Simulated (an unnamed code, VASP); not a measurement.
## One calculation of SiC, two programs

```
Si C
1.0
     0.00000    2.18122    2.18122
     2.18122    0.00000    2.18122
     2.18122    2.18122    0.00000
Si C
1 1
Direct
  0.00000 0.00000 0.00000
  0.75000 0.75000 0.75000
```

Alike in both runs: task single point; functional PBEsol; k mesh 14 × 14 × 14; occupations gaussian, width 0.05 eV; no spin polarisation.

|  | VASP | unnamed code |
| --- | --- | --- |
| version | VASP 6.6.1 | unnamed code |
| potentials or method | VASP PAW PBE potentials, release 64 (Si, C) | scalar-relativistic, plane waves, PAW |
| plane-wave cutoff (eV) | 600 | 420 |
| valence electrons in the cell | 8 | 8 |

```tsv
	VASP	unnamed code	unnamed code less VASP
gap on the k mesh at the Fermi level (eV)	1.24	1.25	+0.009
least direct gap on the mesh (eV)	4.44	4.45	+0.009
pressure (GPa)	-0.6	-0.9	-0.22
```

VASP's potentials were made for PBE, not for PBEsol.

Run times:

|  | VASP | unnamed code |
| --- | --- | --- |
| wall time | not given | 0.27 s |
| run on | 1 core | 8 threads |
| processor | Intel Xeon 8259CL | Intel Xeon 6975P-C (Granite Rapids) |
| launch command | `mpirun -np 1 vasp_std > vasp.out` | `dft run input.yaml --threads 8 --pin off --max-ram 15360MiB --backend cpu --events-out ev --progress --plain --runs-dir out` |

Each time is that of a single run on a host shared with other jobs, which can slow it. A run may also have computed things that aren't shown. The unnamed code was a development build. These times show the scale of the cost.
